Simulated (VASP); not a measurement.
BeP, 2 atoms in the cell. The structure is tetragonal, space group P4/mmm (No. 123). Conventional cell: a = 2.670 Å, b = 2.670 Å, c = 3.197 Å, α = 90.00°, β = 90.00°, γ = 90.00°. Within 3.3 Å of Be (site symmetry 4/mmm) lie 8 P at 2.47 Å and 6 Be at 2.67 to 3.20 Å. Within 3.3 Å of P (site symmetry 4/mmm) lie 8 Be at 2.47 Å and 6 P at 2.67 to 3.20 Å. 

| Quantity | Value |
| --- | --- |
| Program | VASP 6.6.1 |
| Task | single point |
| Functional | PBE |
| Potentials or basis | VASP PAW PBE potentials, release 64 (Be, P) |
| Cutoff | 600 eV |
| k mesh | 6 × 6 × 6 |
| Occupations | gaussian, width 0.1 eV |
| Spin | no spin polarisation |
| Dipole correction | no |
| Further INCAR settings | ALGO = Normal; EDIFF = 1e-06; NBANDS = 10 |

Potentials or basis: VASP PAW PBE potentials, release 64 (Be, P).

Run with:

```console
$ cat potpaw_PBE.64/Be/POTCAR potpaw_PBE.64/P/POTCAR > POTCAR
$ mpirun -np 1 vasp_std > vasp.out
```

Hardware: 1 thread of Intel Xeon 8481C, with other jobs on the host.

**Question.** How long does it take, and how much memory?

**Answer.** Run time: 13 s on 1 thread of Intel Xeon 8481C (shared host), peak memory 0.14 GiB. Counts: scf iterations 10, k points 40.
